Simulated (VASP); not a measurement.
# Cs3LuO3 (R-3m) in VASP: a series of runs

Cs3LuO3 is run at these levels: PBE; tasks: single point.

All numbers are computed with VASP 6.6.1; they aren't measurements. Logs are shortened: lines on timing, memory, paths and dates and some standing lists are left out, and cuts for length are marked.

### 1 The cell of the first run

It takes space group R-3m (No. 166, trigonal). The conventional cell has a = 5.952 Å, b = 5.952 Å, c = 16.685 Å, α = 90.00°, β = 90.00°, γ = 120.00°. Cs (site symmetry 3m) has 3 O at 2.51 Å within 3.3 Å. Within 4.7 Å of Cs (site symmetry -3m) lie 6 O at 3.27 Å and 8 Cs at 3.57 to 4.61 Å and 6 Lu at 4.42 Å. Within 3.9 Å of Lu (site symmetry -3m) lie 6 O at 2.98 Å and 8 Cs at 3.73 to 3.89 Å. Within 3.3 Å of O (site symmetry 2/m) lie 4 Cs at 2.51 to 3.27 Å and 2 Lu at 2.98 Å and 4 O at 2.98 Å.

The cell was generated, and may not be a known phase.

### 2 Single point, PBE

INCAR reads:

```
ALGO = Normal
EDIFF = 1E-6
ENCUT = 600
GGA = PE
GGA_COMPAT = False
ISIF = 2
ISMEAR = 0
LASPH = True
LCHARG = False
LREAL = False
LWAVE = False
NBANDS = 44
NELM = 120
PREC = Accurate
SIGMA = 0.15
```

KPOINTS reads:

```
k-points
0
Gamma
  2 2 2
```

POSCAR reads:

```
Cs3LuO3
1.0
    2.9761391979      1.7182747652      5.5616629867
   -2.9761391979      1.7182747652      5.5616629867
    0.0000000000     -3.4365495360      5.5616629850
Cs Lu O
3 1 3
Direct
    0.7235465958      0.7235465958      0.7235465958
    0.2764534042      0.2764534042      0.2764534042
    0.0000000000      0.0000000000      0.0000000000
    0.5000000000      0.5000000000      0.5000000000
    0.0000000000      0.0000000000      0.5000000000
    0.5000000000      0.0000000000      0.0000000000
    0.0000000000      0.5000000000      0.0000000000
```

Potentials or basis: VASP PAW PBE potentials, release 64 (Cs_sv, Lu, O).

The run is started by

```console
$ cat potpaw_PBE.64/Cs_sv/POTCAR potpaw_PBE.64/Lu/POTCAR potpaw_PBE.64/O/POTCAR > POTCAR
$ mpirun -np 1 vasp_std > vasp.out
```

OUTCAR:

```text
EDIFF = 1E-6
   ENCUT = 600
   GGA = PE
   ISIF = 2
   ISMEAR = 0
   LASPH = True
   LREAL = False
   NELM = 120
   PREC = Accurate

 ion  position               nearest neighbor table
   1  0.724  0.724  0.724-   5 2.51   6 2.51   7 2.51
   2  0.276  0.276  0.276-   5 2.51   6 2.51   7 2.51
   3  0.000  0.000  0.000-
   4  0.500  0.500  0.500-
   5  0.000  0.000  0.500-   1 2.51   2 2.51
   6  0.500  0.000  0.000-   1 2.51   2 2.51
   7  0.000  0.500  0.000-   1 2.51   2 2.51

  LATTYP: Found a trigonal (rhomboedric) cell.
 ALAT       =     6.5377341542
 COS(alpha) =     0.5855406306

  Lattice vectors:

 A1 = (   2.9761391979,   1.7182747652,   5.5616629867)
 A2 = (  -2.9761391979,   1.7182747652,   5.5616629867)
 A3 = (   0.0000000000,  -3.4365495360,   5.5616629850)

Analysis of symmetry for initial positions (statically):
=====================================================================
 Subroutine PRICEL returns:
 Original cell was already a primitive cell.

 Routine SETGRP: Setting up the symmetry group for a
 trigonal (rhombohedral) supercell.

 Subroutine GETGRP returns: Found 12 space group operations
 (whereof 12 operations were pure point group operations)
 out of a pool of 12 trial point group operations.

The static configuration has the point symmetry D_3d.

Analysis of symmetry for dynamics (positions and initial velocities):
=====================================================================
 Subroutine PRICEL returns:
 Original cell was already a primitive cell.

 Routine SETGRP: Setting up the symmetry group for a
 trigonal (rhombohedral) supercell.

 Subroutine GETGRP returns: Found 12 space group operations
 (whereof 12 operations were pure point group operations)
 out of a pool of 12 trial point group operations.

The dynamic configuration has the point symmetry D_3d.

 Subroutine INISYM returns: Found 12 space group operations
 (whereof 12 operations are pure point group operations),
 and found     1 'primitive' translations

----------------------------------------------------------------------------------------

[... 80 lines left out ...]
   NELM   =    120;   NELMIN=  2; NELMDL= -5     # of ELM steps
   EDIFF  = 0.1E-05   stopping-criterion for ELM
   LREAL  =      F    real-space projection
   EDIFFG = 0.1E-04   stopping-criterion for IOM
   NSW    =      0    number of steps for IOM
   IBRION =     -1    ionic relax: 0-MD 1-quasi-New 2-CG
   NFREE  =      0    steps in history (QN), initial steepest desc. (CG)
   ISIF   =      2    stress and relaxation
   ISYM   =      2    0-nonsym 1-usesym 2-fastsym
   POTIM  = 0.5000    time-step for ionic-motion
   TEBEG  =    0.0;   TEEND  =   0.0 temperature during run
   PSTRESS=    0.0 pullay stress
   NELECT =      70.0000    total number of electrons
   NUPDOWN=      -1.0000    fix difference up-down
   EMIN   =  10.00;   EMAX   =-10.00  energy-range for DOS
   EFERMI =   0.00;   METHOD = LEGACY
   ISMEAR =     0;   SIGMA  =   0.15  broadening in eV -4-tet -1-fermi 0-gaus
   EFERMI_NEDOS =   21; number of points for ismear=-14 and -15
   IALGO  =     38    algorithm
   IMIX   =      4    mixing-type and parameters
     AMIX     =   0.40;   BMIX     =  1.00
     AMIX_MAG =   1.60;   BMIX_MAG =  1.00
  volume/ion in A,a.u.               =      24.38       164.51
  Fermi-wavevector in a.u.,A,eV,Ry     =   1.216392  2.298648 20.131312  1.479610
  Thomas-Fermi vector in A             =   2.351747
   LORBIT       =      0    0 simple, 1 ext, 2 COOP (PROOUT), +10 PAW based schemes
   GGA     = PE    functional components
   LHFCALC =     F    Hartree Fock is set to
   AEXX    =    0.0000 exact exchange contribution
   IVDW    =     0    specifies the selected vdW correction
   LEPSILON=     F    determine dielectric tensor
   LRPA    =     F    only Hartree local field effects (RPA)
 non-spin polarized calculation
 Gauss-broadening in eV      SIGMA  =   0.15
  energy-cutoff  :      600.00
  volume of cell :      170.65
 maximum number of plane-waves:      5728
 NGX is ok and might be reduce to    54

 number of electron      69.9999993 magnetization

 Free energy of the ion-electron system (eV)
  ---------------------------------------------------
  ext. energy  EPLUGINS =         0.00000000
  ---------------------------------------------------
  free energy    TOTEN  =       -24.78514271 eV

  energy without entropy =      -24.72236432  energy(sigma->0) =      -24.75375352

 E-fermi :   2.5421     XC(G=0):  -9.5280

 val. band max:        2.4470844703   @ k =   0.5000   0.5000   0.5000
 cond. band min:       2.5493333222   @ k =   0.0000   0.0000   0.0000
 fundamental gap:      0.1022488520
 Fermi energy:         2.5421476461

 k-point     1 :       0.0000    0.0000    0.0000
  band No.  band energies     occupation
      1     -55.5886      2.00000
      2     -26.3058      2.00000
      3     -26.0442      2.00000
      4     -26.0442      2.00000
      5     -19.5602      2.00000
      6     -18.7065      2.00000
[... 177 lines left out ...]
     43       6.4632      0.00000
     44       6.4632      0.00000

------------------------ aborting loop because EDIFF is reached ----------------------------------------

  FORCE on cell =-STRESS in cart. coord.  units (eV):
  Direction    XX          YY          ZZ          XY          YZ          ZX
  --------------------------------------------------------------------------------------
  -------------------------------------------------------------------------------------
  Total       -0.0356048     -0.0356048      0.6602590      0.0000000     -0.0000000      0.0000000
  in kB       -0.3342851     -0.3342851      6.1990215      0.0000000     -0.0000000      0.0000000
  external PRESSURE =       1.8434837 kB  Pullay stress =       0.0000000 kB

 VOLUME and BASIS-vectors are now :
 -----------------------------------------------------------------------------
  energy-cutoff  :      600.00
  volume of cell :      170.65
      direct lattice vectors                 reciprocal lattice vectors
     2.976139198  1.718274765  5.561662987     0.168002895  0.096996516  0.059934112
    -2.976139198  1.718274765  5.561662987    -0.168002895  0.096996516  0.059934112
     0.000000000 -3.436549536  5.561662985     0.000000000 -0.193993033  0.059934112

 POSITION                                       TOTAL-FORCE (eV/Angst)
 -----------------------------------------------------------------------------------
      0.00000     -0.00000     12.07237        -0.000000      0.000000     -0.164629
      0.00000     -0.00000      4.61262        -0.000000     -0.000000      0.164629
      0.00000      0.00000      0.00000        -0.000000     -0.000000      0.000000
      0.00000     -0.00000      8.34249        -0.000000     -0.000000      0.000000
      0.00000     -1.71827      2.78083         0.000000     -0.000000      0.000000
      1.48807      0.85914      2.78083        -0.000000     -0.000000      0.000000
     -1.48807      0.85914      2.78083        -0.000000     -0.000000      0.000000
 -----------------------------------------------------------------------------------
    total drift:                               -0.000000     -0.000000      0.000000

  FREE ENERGIE OF THE ION-ELECTRON SYSTEM (eV)
  ---------------------------------------------------
  free  energy   TOTEN  =       -24.7851427102 eV

  energy  without entropy=      -24.7223643205  energy(sigma->0) =      -24.75375352
```

stdout:

```text
POSCAR found type information on POSCAR CsLuO
 POSCAR found :  3 types and       7 ions
 scaLAPACK will be used
 LDA part: xc-table for (Slater+PW92), standard interpolation
 POSCAR, INCAR and KPOINTS ok, starting setup
 FFT: planning ... GRIDC
 FFT: planning ... GRID_SOFT
 FFT: planning ... GRID
 WAVECAR not read
 entering main loop
```

Wall time 3.3 min (1 thread of Intel Xeon 8481C, shared host); peak memory 0.42 GiB.

What came out:

| Property | Result |
| --- | --- |
| Free energy | -24.7851 eV |
| Pressure | 0.2 GPa |
| Largest force | 0.165 eV/Å |
| Band gap on the k mesh | zero (bands 35 and 36 overlap by 0.10 eV) |

Forces in eV/Å, atoms in the order of the input:
```
Cs   0.000  0.000 -0.165
Cs   0.000  0.000  0.165
Cs   0.000  0.000  0.000
Lu   0.000  0.000  0.000
O    0.000  0.000  0.000
O    0.000  0.000  0.000
O    0.000  0.000  0.000
```

Levels at points of the mesh, in eV from the Fermi level:
| k point | band 31 | band 32 | band 33 | band 34 | band 35 | band 36 | band 37 | band 38 | band 39 | band 40 |
| --- | --- | --- | --- | --- | --- | --- | --- | --- | --- | --- |
| (0.00, 0.00, 0.00) | -0.88 | -0.59 | -0.55 | -0.15 | 0.01 | 0.01 | 1.13 | 1.13 | 2.33 | 2.50 |
| (0.50, 0.00, 0.00) | -1.34 | -1.22 | -1.07 | -0.96 | -0.13 | 0.86 | 1.70 | 1.82 | 1.86 | 2.66 |
| (0.50, 0.50, 0.00) | -1.02 | -0.90 | -0.63 | -0.59 | -0.18 | 0.47 | 1.13 | 1.63 | 2.51 | 2.80 |
| (0.50, 0.50, 0.50) | -1.36 | -0.92 | -0.55 | -0.35 | -0.10 | -0.10 | 1.15 | 1.15 | 2.31 | 2.61 |

Caveat: the k points lie up to 0.64 Å⁻¹ apart; semilocal functionals underestimate gaps, and a narrow one can read as zero; spin-orbit coupling is left out, which moves the levels of the heavy elements.

(Part 1 of 2 ends here.)

The gap in the log of VASP goes by the Fermi energy; the results here count the filled bands.